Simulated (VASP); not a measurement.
# Ti2AlC (P6_3/mmc) in VASP: further runs, part 2 of 2

VASP 6.6.1. The steps go on from the part before.

### Step 3. Relaxation of cell and atoms, LDA

The input, INCAR:

```
SYSTEM = Ti2AlC
ALGO = Normal
EDIFF = 1E-7
EDIFFG = -0.001
ENCUT = 600
GGA = CA
GGA_COMPAT = .False.
IBRION = 2
ISIF = 3
ISMEAR = -1
LASPH = .True.
LCHARG = .False.
LREAL = .False.
LWAVE = .False.
NELM = 120
NELMIN = 4
NSW = 80
PREC = Accurate
SIGMA = 0.15
```

The input, KPOINTS:

```
k-points
0
Gamma
  12 12 4
  0 0 0
```

The input, POSCAR:

```
Ti2AlC
1.0
    3.0146185594      0.0000000000      0.0000000000
   -1.5073092797      2.6107362552      0.0000000000
    0.0000000000      0.0000000000     13.5116255207
Ti Al C
4 2 2
Direct
    0.3333333333      0.6666666667      0.0834535733
    0.6666666667      0.3333333333      0.5834535733
    0.6666666667      0.3333333333      0.9165464267
    0.3333333333      0.6666666667      0.4165464267
    0.3333333333      0.6666666667      0.7500000000
    0.6666666667      0.3333333333      0.2500000000
    0.0000000000      0.0000000000      0.0000000000
    0.0000000000      0.0000000000      0.5000000000
```

Potentials or basis: VASP PAW LDA potentials, release 64 (Ti_sv, Al, C).

Command:

```bash
> cat potpaw_LDA.64/Ti_sv/POTCAR potpaw_LDA.64/Al/POTCAR potpaw_LDA.64/C/POTCAR > POTCAR
> mpirun -np 1 vasp_std > vasp.out
```

OUTCAR:

```text
SYSTEM = Ti2AlC
   EDIFF = 1E-7
   EDIFFG = -0.001
   ENCUT = 600
   GGA = CA
   IBRION = 2
   ISIF = 3
   ISMEAR = -1
   LASPH = .True.
   LREAL = .False.
   NELM = 120
   NELMIN = 4
   NSW = 80
   PREC = Accurate

 ion  position               nearest neighbor table
   1  0.333  0.667  0.083-   7 2.07   7 2.07   7 2.07   6 2.84   6 2.84   6 2.84   3 2.85   3 2.85
                             3 2.85
   2  0.667  0.333  0.583-   8 2.07   8 2.07   8 2.07   5 2.84   5 2.84   5 2.84   4 2.85   4 2.85
                             4 2.85
   3  0.667  0.333  0.917-   7 2.07   7 2.07   7 2.07   5 2.84   5 2.84   5 2.84   1 2.85   1 2.85
                             1 2.85
   4  0.333  0.667  0.417-   8 2.07   8 2.07   8 2.07   6 2.84   6 2.84   6 2.84   2 2.85   2 2.85
                             2 2.85
   5  0.333  0.667  0.750-   2 2.84   3 2.84   2 2.84   3 2.84   2 2.84   3 2.84
   6  0.667  0.333  0.250-   1 2.84   4 2.84   1 2.84   4 2.84   1 2.84   4 2.84
   7  0.000  0.000  0.000-   1 2.07   3 2.07   3 2.07   1 2.07   3 2.07   1 2.07
   8  0.000  0.000  0.500-   2 2.07   4 2.07   2 2.07   4 2.07   2 2.07   4 2.07

  LATTYP: Found a hexagonal cell.
 ALAT       =     3.0146185594
 C/A-ratio  =     4.4820348759

  Lattice vectors:

 A1 = (   3.0146185594,   0.0000000000,   0.0000000000)
[... 194 lines left out ...]

  FORCE on cell =-STRESS in cart. coord.  units (eV):
  Direction    XX          YY          ZZ          XY          YZ          ZX
  --------------------------------------------------------------------------------------
  -------------------------------------------------------------------------------------
  Total        0.2361719      0.2361719      0.5769029     -0.0000000      0.0000000      0.0000000
  in kB        3.5582448      3.5582448      8.6918115     -0.0000000      0.0000000      0.0000000
  external PRESSURE =       5.2694337 kB  Pullay stress =       0.0000000 kB
[... 239 lines left out ...]
--------------------------------------- Ionic step        7  -------------------------------------------

 number of electron      62.0000011 magnetization

 Free energy of the ion-electron system (eV)
  ---------------------------------------------------
  ext. energy  EPLUGINS =         0.00000000
  ---------------------------------------------------
  free energy    TOTEN  =       -69.06846048 eV

  energy without entropy =      -68.82346568  energy(sigma->0) =      -68.94596308

 E-fermi :   8.2428     XC(G=0): -11.8180

 val. band max:        8.2226993594   @ k =   0.3333   0.3333   0.2500
 cond. band min:       8.2462601491   @ k =   0.2500   0.0833   0.2500
 fundamental gap:      0.0235607897
 Fermi energy:         8.2427861372

 k-point     1 :       0.0000    0.0000    0.0000
  band No.  band energies     occupation
      1     -47.4863      2.00000
      2     -47.4863      2.00000
      3     -47.3974      2.00000
      4     -47.3973      2.00000
      5     -24.4455      2.00000
      6     -24.4424      2.00000
[... 949 lines left out ...]
     36      10.2269      0.00000
     37      11.0517      0.00000

 [... further k-points ...]
[... 5 lines left out ...]
  --------------------------------------------------------------------------------------
  -------------------------------------------------------------------------------------
  Total        0.0000458      0.0000458      0.0044978      0.0000000     -0.0000000      0.0000000
  in kB        0.0006887      0.0006887      0.0676832      0.0000000     -0.0000000      0.0000000
  external PRESSURE =       0.0230202 kB  Pullay stress =       0.0000000 kB
[... 23 lines left out ...]
  FREE ENERGIE OF THE ION-ELECTRON SYSTEM (eV)
  ---------------------------------------------------
  free  energy   TOTEN  =       -69.0684604815 eV

  energy  without entropy=      -68.8234656770  energy(sigma->0) =      -68.94596308

 reached required accuracy - stopping structural energy minimisation
```

OSZICAR:

```text
N       E                     dE             d eps       ncg     rms          rms(c)
DAV:   1     0.814264677249E+03    0.81426E+03   -0.33342E+04  4218   0.212E+03
DAV:   2     0.442147258438E+02   -0.77005E+03   -0.75523E+03  4223   0.613E+02
[... 61 lines left out ...]
       N       E                     dE             d eps       ncg     rms          rms(c)
DAV:   1    -0.690684604985E+02   -0.52566E-06   -0.35481E-04  5110   0.242E-01    0.148E-02
DAV:   2    -0.690684617725E+02   -0.12740E-05   -0.68999E-05  4556   0.611E-02    0.885E-03
DAV:   3    -0.690684606301E+02    0.11424E-05   -0.59398E-06  5725   0.187E-02    0.309E-03
DAV:   4    -0.690684604783E+02    0.15182E-06   -0.13277E-06  5530   0.769E-03    0.983E-04
DAV:   5    -0.690684604815E+02   -0.32678E-08   -0.12712E-07  2897   0.274E-03
   7 F= -.69068460E+02 E0= -.68945963E+02  d E =-.644580E-05
```

Run time: 18 min. Hardware: 1 thread of Oxide Virtual Turin-like, shared host; peak memory 0.33 GiB.

What came out:

| Quantity | Value |
| --- | --- |
| Free energy | -69.0685 eV |
| Relaxed volume | 13.31 Å³/atom |
| Relaxed cell | a = 3.015 Å, b = 3.015 Å, c = 13.527 Å, α = 90.00°, β = 90.00°, γ = 120.00° |
| Space group after relaxing (to 0.1 Å) | P6_3/mmc (No. 194) |
| Energy gained by relaxing | 0.2 meV/atom |
| Ionic steps | 7 |
| Pressure after relaxing | 0.0 GPa |
| Band gap on the k mesh | zero (bands 31 and 32 overlap by 1.74 eV) |

The path:
```
step  energy change (eV)  largest force (eV/Å)  pressure (GPa)  volume (Å³)
   1              0.0000                0.1338            0.53       106.34
   2              0.0004                0.0949           -0.99       107.02
   3             -0.0014                0.0261           -0.18       106.65
   4             -0.0016                0.0033           -0.01       106.49
   5             -0.0016                0.0024            0.00       106.48
   6             -0.0016                0.0009            0.00       106.47
   7             -0.0016                0.0001            0.00       106.47
```

Final structure:
```yaml
crystal:
  lattice:
    - [3.01469, 0.00000, 0.00000]
    - [-1.50734, 2.61079, 0.00000]
    - [0.00000, 0.00000, 13.52729]
  atoms:
    - { symbol: Ti, position: [0.33333, 0.66667, 0.08381] }
    - { symbol: Ti, position: [0.66667, 0.33333, 0.58381] }
    - { symbol: Ti, position: [0.66667, 0.33333, 0.91619] }
    - { symbol: Ti, position: [0.33333, 0.66667, 0.41619] }
    - { symbol: Al, position: [0.33333, 0.66667, 0.75000] }
    - { symbol: Al, position: [0.66667, 0.33333, 0.25000] }
    - { symbol: C, position: [0.00000, 0.00000, 0.00000] }
    - { symbol: C, position: [0.00000, 0.00000, 0.50000] }
```

Levels at points of the mesh, in eV from the Fermi level:
```
           k point  band 28  band 29  band 30  band 31  band 32  band 33  band 34  band 35  band 36  band 37
(0.00, 0.00, 0.00)    -1.34     0.39     0.69     0.93     0.93     0.95     0.95     1.91     1.91     1.96
(0.50, 0.00, 0.00)    -2.15    -1.36    -1.33    -0.69    -0.67     1.72     2.22     2.32     2.56     3.04
(0.00, 0.00, 0.50)    -1.75     0.56     0.56     0.94     0.94     0.94     0.94     1.93     1.93     1.93
(0.50, 0.00, 0.50)    -2.39    -1.33    -1.33    -0.68    -0.68     1.99     1.99     2.43     2.43     3.07
```

The gap in the log of VASP goes by the Fermi energy; the results here count the filled bands.